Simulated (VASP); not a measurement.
# Si: single point with LDA

Si:

```xyz
8
Lattice="-3.2344 3.2344 3.1852 3.2344 -3.2344 3.1852 3.2344 3.2344 -3.1852" Properties=species:S:1:pos:R:3 pbc="T T T"
Si    0.6614    0.6614    0.6513
Si   -0.6614    2.5730    0.6513
Si    0.6614   -0.6614    2.5339
Si    2.5730    0.6614   -0.6513
Si    2.5730    2.5730    2.5339
Si    0.6614    3.8958   -0.6513
Si   -0.6614    0.6614    3.8365
Si    3.8958   -0.6614    0.6513
```

This cell differs from its parent crystal: strain -0.015 along x and y, -0.030 along z.

```yaml
Program: VASP 6.6.1
Task: single point
Functional: LDA
Potentials_or_basis: VASP PAW LDA potentials, release 64 (Si)
Cutoff: 520 eV
k_mesh: 8 × 8 × 8
Occupations: gaussian, width 0.15 eV
Spin: no spin polarisation
```

The pressure is 7.3 GPa and the largest force is 0.334 eV/Å. The band gap on the k mesh is zero (bands 16 and 17 overlap by 0.28 eV).

Forces in eV/Å, atoms in the order of the input:
```
Si   0.139  0.285  0.105
Si  -0.139 -0.285  0.105
Si   0.139 -0.285 -0.105
Si  -0.139  0.285 -0.105
Si  -0.139 -0.285 -0.105
Si   0.139  0.285 -0.105
Si  -0.139  0.285  0.105
Si   0.139 -0.285  0.105
```

Stress tensor (GPa, compression positive):
```
6.47 0.00 0.00
0.00 6.48 0.00
0.00 0.00 9.01
```

Levels at points of the mesh, in eV from the Fermi level:
| k point | band 14 | band 15 | band 16 | band 17 | band 18 | band 19 |
| --- | --- | --- | --- | --- | --- | --- |
| (0.00, 0.00, 0.00) | -1.55 | -1.46 | -0.79 | 1.63 | 1.65 | 1.99 |
| (0.50, 0.00, 0.00) | -2.24 | -1.43 | -1.43 | 0.40 | 0.40 | 2.06 |
| (0.50, 0.00, 0.50) | -2.20 | -1.34 | -1.34 | 0.26 | 0.26 | 2.11 |
| (0.50, 0.50, 0.00) | -2.25 | -1.33 | -1.33 | 0.31 | 0.31 | 2.15 |
| (0.50, 0.50, 0.50) | -0.63 | 0.23 | 0.29 | 0.38 | 2.91 | 2.94 |

Run time: 4.7 min on 1 thread of Oxide Virtual Turin-like Processor, with other jobs on the host, peak memory 0.31 GiB.

Caveat: the cell differs from its parent crystal (strain -0.015 along x and y, -0.030 along z); the cell stands under pressure; semilocal functionals underestimate gaps, and a narrow one can read as zero.
